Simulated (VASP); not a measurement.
# B2O3 in VASP: further runs

Runs on B2O3. Level: PBE. Tasks: single point.

All numbers are computed with VASP 6.6.1; they aren't measurements. Logs are shortened: lines on timing, memory, paths and dates and some standing lists are left out, and cuts for length are marked.

**1. The cell of the first run**

The cell holds an amorphous packing of atoms, 15 atoms: a = 5.851 Å, b = 5.719 Å, c = 5.562 Å, α = 89.52°, β = 88.07°, γ = 89.83°.

**2. Single point, PBE**

INCAR reads:

```
ALGO     = Normal         # electronic algorithm
EDIFF    = 1E-6           # SCF threshold, eV
ENCUT    = 520            # plane-wave cutoff, eV
GGA      = PE             # functional
ISIF     = 2              # what is computed and relaxed
ISMEAR   = -1             # smearing method
ISYM     = 0            
LASPH    = T              # aspherical terms in the spheres
LCHARG   = F              # write CHGCAR
LREAL    = Auto         
LWAVE    = F              # write WAVECAR
NBANDS   = 49             # bands
NELM     = 80             # most SCF steps
PREC     = Accurate       # precision mode
SIGMA    = 0.2111         # smearing width, eV
```

KPOINTS reads:

```
k-points
0
Gamma
  1 1 1
```

POSCAR reads:

```
B2O3
1.0
    5.8498440000      0.0085590000      0.0958080000
    0.0085590000      5.7194010000      0.0236370000
    0.0958080000      0.0236370000      5.5609530000
B O
6 9
Direct
    0.4267684520      0.3771481282      0.4305498568
    0.1594080754      0.6210718745      0.3664816364
    0.8676650117      0.7740342220      0.4554533915
    0.5847021434      0.0782781110      0.6890311062
    0.9060322213      0.4245641286      1.1150217315
    0.5436550796      0.1479726905      0.1081652486
    0.3891006352      0.1954948817      0.2543497731
    0.7292300244      0.3299801027      0.1657566950
    0.4563589919      0.2594298014      0.6442847144
    0.9134490050      0.5573008198      0.5168136394
    0.0259901622      0.8200316545      0.2454070096
    1.1385853550      0.4575381719      1.0737644401
    0.4257903319      0.6162664846      0.3740539057
    0.5274516330     -0.0275387414      0.9471018452
    0.7646474991      0.9909759790      0.5556702157
```

Potentials or basis: VASP PAW PBE potentials, release 64 (B, O).

On the command line:

```console
> cat potpaw_PBE.64/B/POTCAR potpaw_PBE.64/O/POTCAR > POTCAR
> mpirun -np 1 vasp_gam > vasp.out
```

OUTCAR:

```text
EDIFF = 1E-6
   ENCUT = 520
   GGA = PE
   ISIF = 2
   ISMEAR = -1
   ISYM = 0
   LASPH = T
   LREAL = Auto
   NELM = 80
   PREC = Accurate

 ion  position               nearest neighbor table
   1  0.427  0.377  0.431-   9 1.38  13 1.40   7 1.46   2 2.13
   2  0.159  0.621  0.366-  11 1.54  13 1.56  10 1.68  12 1.89   3 1.97   1 2.13
   3  0.868  0.774  0.455-  10 1.31  15 1.48  11 1.49   2 1.97
   4  0.585  0.078  0.689-   9 1.30  15 1.36  14 1.58
   5  0.906  0.425  0.115-   8 1.19  12 1.39
   6  0.544  0.148  0.108-   7 1.23  14 1.36   8 1.55
   7  0.389  0.195  0.254-   6 1.23   1 1.46
   8  0.729  0.330  0.166-   5 1.19   6 1.55
   9  0.456  0.259  0.644-   4 1.30   1 1.38
  10  0.913  0.557  0.517-   3 1.31   2 1.68
  11  0.026  0.820  0.245-   3 1.49   2 1.54
  12  0.139  0.458  0.074-   5 1.39   2 1.89
  13  0.426  0.616  0.374-   1 1.40   2 1.56
  14  0.527  0.972  0.947-   6 1.36   4 1.58
  15  0.765  0.991  0.556-   4 1.36   3 1.48

IMPORTANT INFORMATION: All symmetrisations will be switched off!
NOSYMM: (Re-)initialisation of all symmetry stuff for point group C_1.

----------------------------------------------------------------------------------------

                                     Primitive cell

  volume of cell :     186.0000

  direct lattice vectors                    reciprocal lattice vectors
     5.849844000  0.008559000  0.095808000     0.170993318 -0.000243718 -0.002944957
     0.008559000  5.719401000  0.023637000    -0.000243718  0.174846903 -0.000738993
     0.095808000  0.023637000  5.560953000    -0.002944957 -0.000738993  0.179879171

  length of vectors
     5.850634774  5.719456247  5.561828490     0.171018850  0.174848635  0.179904795

  position of ions in fractional coordinates (direct lattice)
     0.426768452  0.377148128  0.430549857
     0.159408075  0.621071874  0.366481636
     0.867665012  0.774034222  0.455453392
     0.584702143  0.078278111  0.689031106
     0.906032221  0.424564129  0.115021732
     0.543655080  0.147972690  0.108165249
     0.389100635  0.195494882  0.254349773
     0.729230024  0.329980103  0.165756695
     0.456358992  0.259429801  0.644284714
     0.913449005  0.557300820  0.516813639
     0.025990162  0.820031654  0.245407010
     0.138585355  0.457538172  0.073764440
     0.425790332  0.616266485  0.374053906
     0.527451633  0.972461259  0.947101845
     0.764647499  0.990975979  0.555670216

  ion indices of the primitive-cell ions
   primitive index   ion index
                 1           1
                 2           2
                 3           3
                 4           4
                 5           5
                 6           6
                 7           7
                 8           8
                 9           9
                10          10
                11          11
                12          12
                13          13
                14          14
                15          15

----------------------------------------------------------------------------------------

 KPOINTS: k-points

Automatic generation of k-mesh.
 Grid dimensions read from file:
 generate k-points for:    1    1    1

 Generating k-lattice:

  Cartesian coordinates                     Fractional coordinates (reciprocal lattice)
     0.170993318 -0.000243718 -0.002944957     1.000000000 -0.000000000  0.000000000
    -0.000243718  0.174846903 -0.000738993    -0.000000000  1.000000000  0.000000000
    -0.002944957 -0.000738993  0.179879171     0.000000000 -0.000000000  1.000000000

  Length of vectors
     0.171018850  0.174848635  0.179904795

  Shift w.r.t. Gamma in fractional coordinates (k-lattice)
     0.000000000  0.000000000  0.000000000

 Subroutine IBZKPT returns following result:
 ===========================================

 Found      1 irreducible k-points:

 Following reciprocal coordinates:
            Coordinates               Weight
  0.000000  0.000000  0.000000      1.000000
   k-points           NKPTS =      1   k-points in BZ     NKDIM =      1   number of bands    NBANDS=     49
   number of dos      NEDOS =    301   number of ions     NIONS =     15
   total plane-waves  NPLWV =  96768
   dimension x,y,z NGX =    48 NGY =   48 NGZ =   42
   dimension x,y,z NGXF=    96 NGYF=   96 NGZF=   84
   ions per type =               6   9
   NGX,Y,Z   is equivalent  to a cutoff of  13.64, 13.95, 12.55 a.u.
   NGXF,Y,Z  is equivalent  to a cutoff of  27.28, 27.90, 25.11 a.u.
 SYSTEM =  unknown system
   PREC   = accura    normal or accurate (medium, high low for compatibility)
   ISTART =      0    job   : 0-new  1-cont  2-samecut
   ICHARG =      2    charge: 1-file 2-atom 10-const
   ISPIN  =      1    spin polarized calculation?
   LNONCOLLINEAR =      F non collinear calculations
   LSORBIT =      F    spin-orbit coupling
   LASPH  =      T    aspherical Exc in radial PAW
   ENCUT  =  520.0 eV  38.22 Ry    6.18 a.u.  10.88 10.63 10.34*2*pi/ulx,y,z
   NELM   =     80;   NELMIN=  2; NELMDL= -5     # of ELM steps
   EDIFF  = 0.1E-05   stopping-criterion for ELM
   LREAL  =      T    real-space projection
   EDIFFG = 0.1E-04   stopping-criterion for IOM
   NSW    =      0    number of steps for IOM
   IBRION =     -1    ionic relax: 0-MD 1-quasi-New 2-CG
   NFREE  =      0    steps in history (QN), initial steepest desc. (CG)
   ISIF   =      2    stress and relaxation
   ISYM   =      0    0-nonsym 1-usesym 2-fastsym
   POTIM  = 0.5000    time-step for ionic-motion
   TEBEG  =    0.0;   TEEND  =   0.0 temperature during run
   PSTRESS=    0.0 pullay stress
   NELECT =      72.0000    total number of electrons
   NUPDOWN=      -1.0000    fix difference up-down
   EMIN   =  10.00;   EMAX   =-10.00  energy-range for DOS
   EFERMI =   0.00;   METHOD = LEGACY
   ISMEAR =    -1;   SIGMA  =   0.21  broadening in eV -4-tet -1-fermi 0-gaus
   EFERMI_NEDOS =   21; number of points for ismear=-14 and -15
   IALGO  =     38    algorithm
   IMIX   =      4    mixing-type and parameters
     AMIX     =   0.40;   BMIX     =  1.00
     AMIX_MAG =   1.60;   BMIX_MAG =  1.00
  volume/ion in A,a.u.               =      12.40        83.68
  Fermi-wavevector in a.u.,A,eV,Ry     =   1.193112  2.254655 19.368125  1.423517
  Thomas-Fermi vector in A             =   2.329134
   LORBIT       =      0    0 simple, 1 ext, 2 COOP (PROOUT), +10 PAW based schemes
   GGA     = PE    functional components
   LHFCALC =     F    Hartree Fock is set to
   AEXX    =    0.0000 exact exchange contribution
   IVDW    =     0    specifies the selected vdW correction
   LEPSILON=     F    determine dielectric tensor
   LRPA    =     F    only Hartree local field effects (RPA)
 non-spin polarized calculation
  energy-cutoff  :      520.00
  volume of cell :      186.00
 maximum number of plane-waves:      2509
 NGX is ok and might be reduce to    42
   NGX = 21   NGY = 21   NGZ = 21

 number of electron      72.0000010 magnetization

 Free energy of the ion-electron system (eV)
  ---------------------------------------------------
  ext. energy  EPLUGINS =         0.00000000
  ---------------------------------------------------
  free energy    TOTEN  =      -110.16846861 eV

  energy without entropy =     -110.16381912  energy(sigma->0) =     -110.16614387

 E-fermi :   1.1714     XC(G=0):  -8.3086

 val. band max:       -0.3765988403   @ k =   0.0000   0.0000   0.0000
 cond. band min:       2.7182079471   @ k =   0.0000   0.0000   0.0000
 fundamental gap:      3.0948067875
 Fermi energy:         1.1713678347

 k-point     1 :       0.0000    0.0000    0.0000
  band No.  band energies     occupation
      1     -22.2930      2.00000
      2     -21.4633      2.00000
      3     -21.0003      2.00000
      4     -20.4625      2.00000
      5     -20.1186      2.00000
      6     -19.8551      2.00000
[... 40 lines left out ...]
     47       9.0199      0.00000
     48       9.5330      0.00000
 [bands above 48 left out]

------------------------ aborting loop because EDIFF is reached ----------------------------------------

  FORCE on cell =-STRESS in cart. coord.  units (eV):
  Direction    XX          YY          ZZ          XY          YZ          ZX
  --------------------------------------------------------------------------------------
  -------------------------------------------------------------------------------------
  Total       -1.8809487      1.0222368      1.0500221     -2.1447514     -0.8336779     -1.1261781
  in kB      -16.2022202      8.8053999      9.0447383    -18.4745783     -7.1811806     -9.7007357
  external PRESSURE =       0.5493060 kB  Pullay stress =       0.0000000 kB

 VOLUME and BASIS-vectors are now :
 -----------------------------------------------------------------------------
  energy-cutoff  :      520.00
  volume of cell :      186.00
      direct lattice vectors                 reciprocal lattice vectors
     5.849844000  0.008559000  0.095808000     0.170993318 -0.000243718 -0.002944957
     0.008559000  5.719401000  0.023637000    -0.000243718  0.174846903 -0.000738993
     0.095808000  0.023637000  5.560953000    -0.002944957 -0.000738993  0.179879171

 POSITION                                       TOTAL-FORCE (eV/Angst)
 -----------------------------------------------------------------------------------
      2.54101      2.17089      2.44407         0.701963     -1.985262     -1.304820
      0.97294      3.56219      2.06794        -1.055021      1.952267     -4.962505
      5.12597      4.44520      2.63418         1.023300      5.535517     -1.513726
      3.48710      0.46900      3.88954         1.147454     -3.380357      3.233810
      5.31480      2.43873      0.73647        10.479079      2.148077     -1.945794
      3.19193      0.85352      0.65709         3.079726     -1.133149     -2.756752
      2.30222      1.12746      1.45633        -4.498308      1.841708      5.117817
      4.28459      1.89745      0.99943        -4.697146     -3.303677     -1.017270
      2.73358      1.50292      3.63269        -0.510972      2.680127     -0.076338
      5.39782      3.20746      2.97467         2.358616     -1.926088      1.897617
      0.18257      4.69611      1.38657         0.285430     -0.271034      3.783914
      0.82169      2.61977      0.43429        -5.115288     -0.070093      1.371406
      2.53192      3.53716      2.13546        -4.933214     -1.675582      1.886135
      3.18457      5.58880      5.34031         1.992520      1.933597     -2.900634
      4.53479      5.68747      3.18674        -0.258137     -2.346051     -0.812860
 -----------------------------------------------------------------------------------
    total drift:                               -0.011806      0.010815     -0.001571

  FREE ENERGIE OF THE ION-ELECTRON SYSTEM (eV)
  ---------------------------------------------------
  free  energy   TOTEN  =      -110.1684686137 eV

  energy  without entropy=     -110.1638191226  energy(sigma->0) =     -110.16614387
```

Wall time 44 s (1 thread of Intel Xeon 8259CL, shared host); peak memory 0.26 GiB.

What came out:

* Free energy: -110.1685 eV
* Pressure: 0.1 GPa
* Largest force: 10.873 eV/Å
* Band gap on the k mesh: 3.09 eV

Forces in eV/Å, atoms in the order of the input:
```
B    0.702 -1.985 -1.305
B   -1.055  1.952 -4.963
B    1.023  5.536 -1.514
B    1.147 -3.380  3.234
B   10.479  2.148 -1.946
B    3.080 -1.133 -2.757
O   -4.498  1.842  5.118
O   -4.697 -3.304 -1.017
O   -0.511  2.680 -0.076
O    2.359 -1.926  1.898
O    0.285 -0.271  3.784
O   -5.115 -0.070  1.371
O   -4.933 -1.676  1.886
O    1.993  1.934 -2.901
O   -0.258 -2.346 -0.813
```

Stress tensor (GPa, compression positive):
```
-1.62 -1.85 -0.97
-1.85  0.88 -0.72
-0.97 -0.72  0.90
```

Caveat: the k points lie up to 1.13 Å⁻¹ apart.

(Continued in part 2 of 2.)
